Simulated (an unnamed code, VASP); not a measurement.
One calculation of Al3BN2, two programs

```xyz
6
Lattice="5.2952 0.0000 0.0000 -2.6476 4.5858 0.0000 0.0000 0.0000 2.6256" Properties=species:S:1:pos:R:3 pbc="T T T"
Al    2.6476    0.0000    1.3128
Al    1.3238    2.2929    1.3128
Al   -1.3238    2.2929    1.3128
B     0.0000    0.0000    0.0000
N     0.0000    3.0572    0.0000
N     2.6476    1.5286    0.0000
```

Change from the starting cell: species swapped into the GdCo3B2 type (P6/mmm, No. 191).

Alike in both runs: functional PBE; k mesh 12 × 12 × 14; occupations gaussian, width 0.1 eV; no spin polarisation.

The unnamed code relaxed the structure, and its values are those at the end. VASP's run is a single point on that final structure, the one shown.

|  | VASP | unnamed code |
| --- | --- | --- |
| version | VASP 6.6.1 | unnamed code |
| potentials or method | VASP PAW PBE potentials, release 64 (Al, B, N) | scalar-relativistic, plane waves, PAW |
| plane-wave cutoff (eV) | 520 | 420 |
| valence electrons in the cell | 22 | 22 |

The unnamed code gave:

```
gap on the k mesh at the Fermi level (eV) : none
pressure (GPa)                            : 0.0
```

Which values does VASP return?

gap on the k mesh at the Fermi level (eV): none; pressure (GPa): -0.2.

A gap of «none» marks a metal or a gap that the smearing closes.

Cost of the runs:

|  | unnamed code | VASP |
| --- | --- | --- |
| wall time | 96 s | not given |
| run on | 1 thread | 1 core |
| processor | Intel Xeon at 2.7 GHz | AMD EPYC 7R13 |
| launch command | `dft run input.yaml --threads 1 --pin off --max-ram 2560MiB --backend cpu --events-out ev --progress --plain --runs-dir out` | `mpirun -np 1 vasp_std > vasp.out` |

Each time is that of a single run on a shared host, so it is rough. The unnamed code's time covers its whole relaxation, of 7 steps. The unnamed code was a development build.
